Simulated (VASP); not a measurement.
SiAu3:

```
Si Au
1.0
     0.00000    3.28573    3.28573
     3.28573    0.00000    3.28573
     3.28573    3.28573    0.00000
Si Au
1 3
Direct
  0.00000 0.00000 0.00000
  0.25000 0.25000 0.25000
  0.75000 0.75000 0.75000
  0.50000 0.50000 0.50000
```

Base run:

| Item | Value |
| --- | --- |
| Program | VASP 6.6.1 |
| Functional | revPBE |
| Potentials or basis | VASP PAW PBE potentials, release 64 (Si, Au) |
| Cutoff | 500 eV |
| k mesh | 6 × 6 × 6 |
| Occupations | methfessel-paxton, width 0.1 eV |
| Spin | no spin polarisation |

Its results: band gap on the k mesh zero (an odd number of electrons rules out a gap without spin polarisation); pressure 1.0 GPa.

The run is repeated on the same cell with these changes: functional from revPBE to LDA; potentials or basis from VASP PAW PBE potentials, release 64 (Si, Au) to VASP PAW LDA potentials, release 64 (Si, Au). What comes out?

Band gap on the k mesh zero (an odd number of electrons rules out a gap without spin polarisation); pressure -10.1 GPa.

Caveats: spin-orbit coupling is left out, which moves the levels of the heavy elements; the PAW data sets were made with another functional, which shifts forces and pressure a little (at least some runs); the cell stands under tension (at least some runs).

Wall-clock times with 4 atoms in the input: LDA single point, 20 s; revPBE single point, 27 s. They ran on one MPI rank of Intel Xeon 8481C. Launch command: `mpirun -np 1 vasp_std > vasp.out`. The times give a sense of scale, and aren't a controlled comparison. The hosts were shared, so the times are rough.
